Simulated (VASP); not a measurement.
A run of VASP 6.6.1 is set up as follows.

File INCAR:

```
SYSTEM = Hf3C2
PREC = Accurate
ENCUT = 600
EDIFF = 1E-6
ISMEAR = 0
SIGMA = 0.1
LREAL = .FALSE.
LASPH = .TRUE.
NELM = 80
ALGO = Normal
ISIF = 3
LWAVE = .FALSE.
LCHARG = .FALSE.
GGA = PE
IBRION = 2
NSW = 90
EDIFFG = -0.04
```

The input KPOINTS:

```
Automatic mesh
0
G
  6 6 6
  0 0 0
```

Contents of POSCAR:

```
Hf3C2
1.0
    2.2867132500      1.3202345100      4.8426486400
   -2.2867132500      1.3202345100      4.8426486400
    0.0000000000     -2.6404690200      4.8426486400
Hf C
3 2
Direct
    0.5957440100      0.5957440100      0.5957440100
    0.4042559900      0.4042559900      0.4042559900
    0.0000000000      0.0000000000      0.0000000000
    0.2000460000      0.2000460000      0.2000460000
    0.7999540000      0.7999540000      0.7999540000
```

Potentials or basis: VASP PAW PBE potentials, release 64 (Hf_pv, C).

Launch:

```bash
$ cat potpaw_PBE.64/Hf_pv/POTCAR potpaw_PBE.64/C/POTCAR > POTCAR
$ mpirun -np 1 vasp_std > vasp.out
```

Q: Predict the band gap on the k mesh.

A: Zero (bands 19 and 20 overlap by 1.24 eV).

Q: Estimate the relaxed cell.

A: a = 4.855 Å, b = 4.855 Å, c = 4.855 Å, α = 62.78°, β = 62.78°, γ = 62.78°.

Final structure:
```
Hf C
1.0
     2.52905    1.46015    3.87893
    -2.52905    1.46015    3.87893
     0.00000   -2.92030    3.87893
Hf C
3 2
Direct
  0.62448 0.62448 0.62448
  0.37552 0.37552 0.37552
  0.00000 0.00000 0.00000
  0.20047 0.20047 0.20047
  0.79953 0.79953 0.79953
```

Caveat: spin-orbit coupling is left out, which moves the levels of the heavy elements.

Time and hardware: the PBE cell relaxation behind this (5 atoms in its input) took 11 min on one MPI rank of Intel Xeon 6975P-C (Granite Rapids). The host was shared, so the time is rough.
